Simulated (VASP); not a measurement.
# PdPtSe2 (R-3m) in VASP: single point with PBE

Aim: the single point of PdPtSe2 with PBE.

Program: VASP 6.6.1. These are calculated values, not measurements. Logs are shortened: lines on timing, memory, paths and dates and some standing lists are left out, and cuts for length are marked.

**1. The cell of the first run**

The structure is trigonal, space group R-3m (No. 166). The conventional cell has a = 3.813 Å, b = 3.813 Å, c = 17.760 Å, α = 90.00°, β = 90.00°, γ = 120.00°. Pd (site symmetry -3m) has 6 Se at 2.69 Å and 6 Pt at 3.69 Å and 6 Pd at 3.81 Å within 3.9 Å. Within 3.4 Å of Pt (site symmetry -3m) lie 6 Se at 2.61 Å. Within 3.4 Å of Se (site symmetry 3m) lie 3 Pt at 2.61 Å and 3 Pd at 2.69 Å.

The cell was generated, and may not be a known phase.

**2. Single point, PBE**

The input, INCAR:

```
  PREC = Accurate
  ENCUT = 500
  EDIFF = 1E-6
  ISMEAR = 0
  SIGMA = 0.15
  LREAL = False
  LASPH = True
  NELM = 120
  ALGO = Normal
  ISIF = 2
  LWAVE = False
  LCHARG = False
  GGA = PE
  NBANDS = 24
  GGA_COMPAT = False
```

The input, KPOINTS:

```
regular mesh
0
Gamma
  4 4 4
```

The input, POSCAR:

```
PdPtSe2
1.0
    1.9066569896      1.1008089248      5.9200784464
   -1.9066569896      1.1008089248      5.9200784464
    0.0000000000     -2.2016178538      5.9200784456
Pd Pt Se
1 1 2
Direct
    0.0000000000      0.0000000000      0.0000000000
    0.5000000000      0.5000000000      0.5000000000
    0.2458912680      0.2458912680      0.2458912680
    0.7541087320      0.7541087320      0.7541087320
```

Potentials or basis: VASP PAW PBE potentials, release 64 (Pd, Pt, Se).

The run is started by

```bash
$ cat potpaw_PBE.64/Pd/POTCAR potpaw_PBE.64/Pt/POTCAR potpaw_PBE.64/Se/POTCAR > POTCAR
$ mpirun -np 1 vasp_std > vasp.out
```

OUTCAR:

```text
PREC = Accurate
   ENCUT = 500
   EDIFF = 1E-6
   ISMEAR = 0
   LREAL = False
   LASPH = True
   NELM = 120
   ISIF = 2
   GGA = PE

 ion  position               nearest neighbor table
   1  0.000  0.000  0.000-   4 2.69   3 2.69   4 2.69   4 2.69   3 2.69   3 2.69
   2  0.500  0.500  0.500-   3 2.61   4 2.61   3 2.61   3 2.61   4 2.61   4 2.61
   3  0.246  0.246  0.246-   2 2.61   2 2.61   2 2.61   1 2.69   1 2.69   1 2.69
   4  0.754  0.754  0.754-   2 2.61   2 2.61   2 2.61   1 2.69   1 2.69   1 2.69

  LATTYP: Found a trigonal (rhomboedric) cell.
 ALAT       =     6.3162053463
 COS(alpha) =     0.8177520493

  Lattice vectors:

 A1 = (   1.9066569896,   1.1008089248,   5.9200784464)
 A2 = (  -1.9066569896,   1.1008089248,   5.9200784464)
 A3 = (   0.0000000000,  -2.2016178538,   5.9200784456)

Analysis of symmetry for initial positions (statically):
=====================================================================
 Subroutine PRICEL returns:
 Original cell was already a primitive cell.

 Routine SETGRP: Setting up the symmetry group for a
 trigonal (rhombohedral) supercell.

 Subroutine GETGRP returns: Found 12 space group operations
 (whereof 12 operations were pure point group operations)
 out of a pool of 12 trial point group operations.

The static configuration has the point symmetry D_3d.

Analysis of symmetry for dynamics (positions and initial velocities):
=====================================================================
 Subroutine PRICEL returns:
 Original cell was already a primitive cell.

 Routine SETGRP: Setting up the symmetry group for a
 trigonal (rhombohedral) supercell.

 Subroutine GETGRP returns: Found 12 space group operations
 (whereof 12 operations were pure point group operations)
 out of a pool of 12 trial point group operations.

The dynamic configuration has the point symmetry D_3d.

 Subroutine INISYM returns: Found 12 space group operations
 (whereof 12 operations are pure point group operations),
 and found     1 'primitive' translations

----------------------------------------------------------------------------------------

                                     Primitive cell

  volume of cell :      74.5527

  direct lattice vectors                    reciprocal lattice vectors
     1.906656990  1.100808925  5.920078446     0.262239093  0.151403811  0.056305560
    -1.906656990  1.100808925  5.920078446    -0.262239093  0.151403811  0.056305560
     0.000000000 -2.201617854  5.920078446     0.000000000 -0.302807622  0.056305560

  length of vectors
     6.316205346  6.316205346  6.316205346     0.307998007  0.307998007  0.307998007

  position of ions in fractional coordinates (direct lattice)
     0.000000000  0.000000000  0.000000000
     0.500000000  0.500000000  0.500000000
     0.245891268  0.245891268  0.245891268
     0.754108732  0.754108732  0.754108732

  ion indices of the primitive-cell ions
   primitive index   ion index
                 1           1
                 2           2
                 3           3
                 4           4

----------------------------------------------------------------------------------------

 KPOINTS: regular mesh

Automatic generation of k-mesh.
 Grid dimensions read from file:
 generate k-points for:    4    4    4

 Generating k-lattice:

  Cartesian coordinates                     Fractional coordinates (reciprocal lattice)
     0.065559773  0.037850953  0.014076390     0.250000000  0.000000000  0.000000000
    -0.065559773  0.037850953  0.014076390     0.000000000  0.250000000  0.000000000
     0.000000000 -0.075701906  0.014076390     0.000000000  0.000000000  0.250000000

  Length of vectors
     0.076999502  0.076999502  0.076999502

  Shift w.r.t. Gamma in fractional coordinates (k-lattice)
     0.000000000  0.000000000  0.000000000

 Subroutine IBZKPT returns following result:
 ===========================================

 Found     13 irreducible k-points:

 Following reciprocal coordinates:
            Coordinates               Weight
  0.000000  0.000000  0.000000      1.000000
  0.250000 -0.000000  0.000000      6.000000
  0.500000 -0.000000  0.000000      3.000000
  0.250000  0.250000  0.000000      6.000000
  0.500000  0.250000  0.000000     12.000000
 -0.250000  0.250000  0.000000      6.000000
  0.500000  0.500000  0.000000      3.000000
  0.250000  0.250000  0.250000      2.000000
  0.500000  0.250000  0.250000      6.000000
 -0.250000  0.250000  0.250000      6.000000
  0.500000  0.500000  0.250000      6.000000
 -0.250000  0.500000  0.250000      6.000000
  0.500000  0.500000  0.500000      1.000000
   k-points           NKPTS =     13   k-points in BZ     NKDIM =     13   number of bands    NBANDS=     24
   number of dos      NEDOS =    301   number of ions     NIONS =      4
   total plane-waves  NPLWV = 110592
   dimension x,y,z NGX =    48 NGY =   48 NGZ =   48
   dimension x,y,z NGXF=    96 NGYF=   96 NGZF=   96
   ions per type =               1   1   2
   NGX,Y,Z   is equivalent  to a cutoff of  12.63, 12.63, 12.63 a.u.
   NGXF,Y,Z  is equivalent  to a cutoff of  25.27, 25.27, 25.27 a.u.
 SYSTEM =  unknown system
   PREC   = accura    normal or accurate (medium, high low for compatibility)
   ISTART =      0    job   : 0-new  1-cont  2-samecut
   ICHARG =      2    charge: 1-file 2-atom 10-const
   ISPIN  =      1    spin polarized calculation?
   LNONCOLLINEAR =      F non collinear calculations
   LSORBIT =      F    spin-orbit coupling
   LASPH  =      T    aspherical Exc in radial PAW
   ENCUT  =  500.0 eV  36.75 Ry    6.06 a.u.  11.52 11.52 11.52*2*pi/ulx,y,z
   NELM   =    120;   NELMIN=  2; NELMDL= -5     # of ELM steps
   EDIFF  = 0.1E-05   stopping-criterion for ELM
   LREAL  =      F    real-space projection
   EDIFFG = 0.1E-04   stopping-criterion for IOM
   NSW    =      0    number of steps for IOM
   IBRION =     -1    ionic relax: 0-MD 1-quasi-New 2-CG
   NFREE  =      0    steps in history (QN), initial steepest desc. (CG)
   ISIF   =      2    stress and relaxation
   ISYM   =      2    0-nonsym 1-usesym 2-fastsym
   POTIM  = 0.5000    time-step for ionic-motion
   TEBEG  =    0.0;   TEEND  =   0.0 temperature during run
   PSTRESS=    0.0 pullay stress
   NELECT =      32.0000    total number of electrons
   NUPDOWN=      -1.0000    fix difference up-down
   EMIN   =  10.00;   EMAX   =-10.00  energy-range for DOS
   EFERMI =   0.00;   METHOD = LEGACY
   ISMEAR =     0;   SIGMA  =   0.15  broadening in eV -4-tet -1-fermi 0-gaus
   EFERMI_NEDOS =   21; number of points for ismear=-14 and -15
   IALGO  =     38    algorithm
   IMIX   =      4    mixing-type and parameters
     AMIX     =   0.40;   BMIX     =  1.00
     AMIX_MAG =   1.60;   BMIX_MAG =  1.00
  volume/ion in A,a.u.               =      18.64       125.78
  Fermi-wavevector in a.u.,A,eV,Ry     =   1.234915  2.333651 20.749091  1.525015
  Thomas-Fermi vector in A             =   2.369586
   LORBIT       =      0    0 simple, 1 ext, 2 COOP (PROOUT), +10 PAW based schemes
   GGA     = PE    functional components
   LHFCALC =     F    Hartree Fock is set to
   AEXX    =    0.0000 exact exchange contribution
   IVDW    =     0    specifies the selected vdW correction
   LEPSILON=     F    determine dielectric tensor
   LRPA    =     F    only Hartree local field effects (RPA)
 non-spin polarized calculation
 Gauss-broadening in eV      SIGMA  =   0.15
  energy-cutoff  :      500.00
  volume of cell :       74.55
 maximum number of plane-waves:      1906
 NGX is ok and might be reduce to    48

 number of electron      32.0000002 magnetization

 Free energy of the ion-electron system (eV)
  ---------------------------------------------------
  ext. energy  EPLUGINS =         0.00000000
  ---------------------------------------------------
  free energy    TOTEN  =       -18.75235953 eV

  energy without entropy =      -18.71489007  energy(sigma->0) =      -18.73362480

 E-fermi :   6.9734     XC(G=0): -11.3227

 val. band max:        6.9567512738   @ k =   0.5000  -0.0000   0.0000
 cond. band min:       7.0195712712   @ k =   0.2500   0.2500   0.0000
 fundamental gap:      0.0628199974
 Fermi energy:         6.9734121912

 k-point     1 :       0.0000    0.0000    0.0000
  band No.  band energies     occupation
      1      -7.8141      2.00000
      2      -6.1802      2.00000
      3       0.0819      2.00000
      4       1.6752      2.00000
      5       1.6752      2.00000
      6       3.9445      2.00000
[... 16 lines left out ...]
     23      16.3503      0.00000
     24      17.2049      0.00000

 k-point     2 :       0.2500   -0.0000    0.0000
  band No.  band energies     occupation
      1      -7.2731      2.00000
      2      -6.2391      2.00000
      3       0.8038      2.00000
      4       1.7975      2.00000
      5       1.9380      2.00000
      6       2.0881      2.00000
[... 16 lines left out ...]
     23      15.5323      0.00000
     24      15.5999      0.00000

 k-point     3 :       0.5000   -0.0000    0.0000
  band No.  band energies     occupation
      1      -6.4786      2.00000
      2      -6.4038      2.00000
      3       0.6187      2.00000
      4       1.4851      2.00000
      5       2.0358      2.00000
      6       2.1612      2.00000
[... 16 lines left out ...]
     23      16.5448      0.00000
     24      16.5589      0.00000

 k-point     4 :       0.2500    0.2500    0.0000
  band No.  band energies     occupation
      1      -7.2141      2.00000
      2      -6.3247      2.00000
      3       1.0115      2.00000
      4       1.6988      2.00000
      5       2.1230      2.00000
      6       2.1679      2.00000
[... 16 lines left out ...]
     23      15.6627      0.00000
     24      16.1323      0.00000

 k-point     5 :       0.5000    0.2500    0.0000
  band No.  band energies     occupation
      1      -6.5467      2.00000
      2      -6.3340      2.00000
      3       0.7444      2.00000
      4       1.3803      2.00000
      5       1.9494      2.00000
      6       2.2411      2.00000
[... 16 lines left out ...]
     23      15.3004      0.00000
     24      15.7081      0.00000

 k-point     6 :      -0.2500    0.2500    0.0000
  band No.  band energies     occupation
      1      -6.5874      2.00000
      2      -6.2985      2.00000
      3       0.7703      2.00000
      4       1.7957      2.00000
      5       1.9187      2.00000
      6       2.0944      2.00000
[... 16 lines left out ...]
     23      14.9136      0.00000
     24      15.3928      0.00000

 k-point     7 :       0.5000    0.5000    0.0000
  band No.  band energies     occupation
      1      -6.4763      2.00000
      2      -6.3842      2.00000
      3      -0.1076      2.00000
      4       1.7217      2.00000
      5       1.8783      2.00000
      6       2.1873      2.00000
[... 16 lines left out ...]
     23      15.0555      0.00000
     24      16.6512      0.00000

 k-point     8 :       0.2500    0.2500    0.2500
  band No.  band energies     occupation
      1      -7.6584      2.00000
      2      -6.4543      2.00000
      3       0.6714      2.00000
      4       1.8154      2.00000
      5       1.8154      2.00000
      6       3.6706      2.00000
[... 16 lines left out ...]
     23      15.7070      0.00000
     24      16.4532      0.00000

 k-point     9 :       0.5000    0.2500    0.2500
  band No.  band energies     occupation
      1      -7.1082      2.00000
      2      -6.4508      2.00000
      3       0.7972      2.00000
      4       1.4691      2.00000
      5       1.9077      2.00000
      6       2.4788      2.00000
[... 16 lines left out ...]
     23      14.8606      0.00000
     24      15.2532      0.00000

 k-point    10 :      -0.2500    0.2500    0.2500
  band No.  band energies     occupation
      1      -6.4775      2.00000
      2      -6.3940      2.00000
      3       0.1719      2.00000
      4       1.6570      2.00000
      5       1.9876      2.00000
      6       2.1403      2.00000
[... 16 lines left out ...]
     23      15.0982      0.00000
     24      16.9222      0.00000

 k-point    11 :       0.5000    0.5000    0.2500
  band No.  band energies     occupation
      1      -6.9940      2.00000
      2      -6.5908      2.00000
      3       1.1223      2.00000
      4       1.2174      2.00000
      5       2.0619      2.00000
      6       2.7065      2.00000
[... 16 lines left out ...]
     23      14.8216      0.00000
     24      15.2423      0.00000

 k-point    12 :      -0.2500    0.5000    0.2500
  band No.  band energies     occupation
      1      -6.4791      2.00000
      2      -6.3964      2.00000
      3       0.7649      2.00000
      4       1.0708      2.00000
      5       1.9961      2.00000
      6       2.1844      2.00000
[... 16 lines left out ...]
     23      16.2801      0.00000
     24      16.3383      0.00000

 k-point    13 :       0.5000    0.5000    0.5000
  band No.  band energies     occupation
      1      -7.3948      2.00000
      2      -6.8267      2.00000
      3       1.7626      2.00000
      4       2.0186      2.00000
      5       2.0186      2.00000
      6       2.6633      2.00000
[... 16 lines left out ...]
     23      15.2335      0.00000
     24      15.6469      0.00000

------------------------ aborting loop because EDIFF is reached ----------------------------------------

  FORCE on cell =-STRESS in cart. coord.  units (eV):
  Direction    XX          YY          ZZ          XY          YZ          ZX
  --------------------------------------------------------------------------------------
  -------------------------------------------------------------------------------------
  Total       -0.1071033     -0.1071033      0.0358452      0.0000000     -0.0000000      0.0000000
  in kB       -2.3017076     -2.3017076      0.7703317      0.0000000     -0.0000000      0.0000000
  external PRESSURE =      -1.2776945 kB  Pullay stress =       0.0000000 kB

 VOLUME and BASIS-vectors are now :
 -----------------------------------------------------------------------------
  energy-cutoff  :      500.00
  volume of cell :       74.55
      direct lattice vectors                 reciprocal lattice vectors
     1.906656990  1.100808925  5.920078446     0.262239093  0.151403811  0.056305560
    -1.906656990  1.100808925  5.920078446    -0.262239093  0.151403811  0.056305560
     0.000000000 -2.201617854  5.920078446     0.000000000 -0.302807622  0.056305560

 POSITION                                       TOTAL-FORCE (eV/Angst)
 -----------------------------------------------------------------------------------
      0.00000      0.00000      0.00000        -0.000000     -0.000000      0.000000
      0.00000     -0.00000      8.88012         0.000000      0.000000      0.000000
      0.00000     -0.00000      4.36709        -0.000000      0.000000     -0.012732
      0.00000     -0.00000     13.39315        -0.000000     -0.000000      0.012732
 -----------------------------------------------------------------------------------
    total drift:                               -0.000000     -0.000000     -0.000000

  FREE ENERGIE OF THE ION-ELECTRON SYSTEM (eV)
  ---------------------------------------------------
  free  energy   TOTEN  =       -18.7523595313 eV

  energy  without entropy=      -18.7148900680  energy(sigma->0) =      -18.73362480
```

Wall time 41 s (1 thread of Intel Xeon 8481C, shared host); peak memory 0.33 GiB.

What came out:

- Free energy: -18.7524 eV
- Pressure: -0.1 GPa
- Largest force: 0.013 eV/Å
- Band gap on the k mesh: zero (bands 16 and 17 overlap by 1.36 eV)

Forces on the atoms (eV/Å):
```
Pd   0.000  0.000  0.000
Pt   0.000  0.000  0.000
Se   0.000  0.000 -0.013
Se   0.000  0.000  0.013
```

Stress tensor (GPa, compression positive):
```
-0.23  0.00  0.00
 0.00 -0.23  0.00
 0.00  0.00  0.08
```

Caveat: the k points lie up to 0.48 Å⁻¹ apart, too coarse for converged energies and pressures of a metal; spin-orbit coupling is left out, which moves the levels of the heavy elements.

The gap in the log of VASP goes by the Fermi energy; the results here count the filled bands.